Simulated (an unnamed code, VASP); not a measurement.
# One calculation of SnSeS, two programs

```
CELL_PARAMETERS angstrom
3.76020 0.00000 0.00000
-1.88010 3.25643 0.00000
0.00000 0.00000 6.36402
ATOMIC_POSITIONS crystal
Sn 0.33333 0.66667 0.00765
Se 0.00000 0.00000 0.75771
S 0.66667 0.33333 0.23464
```

Alike in both runs: task single point; functional LDA; k mesh 5 × 5 × 3; no spin polarisation.

|  | VASP | unnamed code |
| --- | --- | --- |
| version | VASP 6.6.1 | unnamed code |
| potentials or method | VASP PAW LDA potentials, release 64 (Sn_d, Se, S), cutoff 500 eV | plane waves, PAW |
| occupations | gaussian, width 0.01 eV | fixed |
| valence electrons in the cell | 26 | 36 |

The unnamed code gave:

- pressure (GPa): -2.2
- traceless stress, the component that is largest in VASP (GPa): 0.26
- rms of the force components (eV/Å): 0.049

**Question.** Estimate VASP's values.

**Answer.** Pressure (GPa): -2.1; traceless stress, the component that is largest in VASP (GPa): 0.26; rms of the force components (eV/Å): 0.040.

LDA's correlation is that of Perdew and Zunger in VASP and of Perdew and Wang (1992) in the unnamed code. Atom by atom the forces differ by 0.012 eV/Å (rms over components). VASP's potentials hold 26 valence electrons a cell and the unnamed code's 36, so a difference there can come from the potentials and not from the codes.
